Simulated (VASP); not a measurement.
Input of a VASP 6.6.1 run:

Contents of INCAR:

```
PREC     = Accurate       # precision mode
ENCUT    = 600            # plane-wave cutoff, eV
EDIFF    = 1E-7           # SCF threshold, eV
ISMEAR   = 0              # smearing method
SIGMA    = 0.1            # smearing width, eV
LREAL    = False          # projectors in reciprocal space
LASPH    = True           # aspherical terms in the spheres
NELM     = 80             # most SCF steps
ALGO     = Normal         # electronic algorithm
ISIF     = 3              # what is computed and relaxed
LWAVE    = False          # write WAVECAR
LCHARG   = False          # write CHGCAR
IBRION   = 2              # ionic algorithm
NSW      = 100            # ionic steps
EDIFFG   = -0.005         # ionic threshold
```

Contents of KPOINTS:

```
Automatic mesh
0
Gamma
  18 18 14
```

POSCAR

```
TaN
1.0
    2.9050812113      0.0000000000      0.0000000000
   -1.4525406056      2.5158741290      0.0000000000
    0.0000000000      0.0000000000      2.8555203393
Ta N
1 1
Direct
    0.3333333333      0.6666666667      0.5000000000
    0.0000000000      0.0000000000      0.0000000000
```

Potentials or basis: VASP PAW LDA potentials, release 64 (Ta_pv, N).

Launch:

```console
$ cat potpaw_LDA.64/Ta_pv/POTCAR potpaw_LDA.64/N/POTCAR > POTCAR
$ mpirun -np 1 vasp_std > vasp.out
```

**Question.** Predict the relaxed cell.

**Answer.** a = 2.912 Å, b = 2.912 Å, c = 2.856 Å, α = 90.00°, β = 90.00°, γ = 120.00°.

**Question.** Predict the band gap on the k mesh.

**Answer.** Zero (bands 8 and 9 overlap by 0.37 eV).

**Question.** What does it give for the relaxed volume?

**Answer.** 10.49 Å³/atom.

Step by step:
```csv
step,energy change (eV),largest force (eV/Å),pressure (GPa),volume (Å³)
1,0.0000,0.0000,1.78,20.87
2,0.0029,0.0000,-4.39,21.22
3,-0.0006,0.0000,-0.09,20.97
4,-0.0006,0.0000,0.06,20.97
5,-0.0006,0.0000,-0.02,20.97
```

Caveat: spin-orbit coupling is left out, which moves the levels of the heavy elements.

Timing: the LDA cell relaxation behind this (2 atoms in its input) took 3.4 min of wall time on one MPI rank of Intel Xeon 8259CL. The host was shared with other jobs.
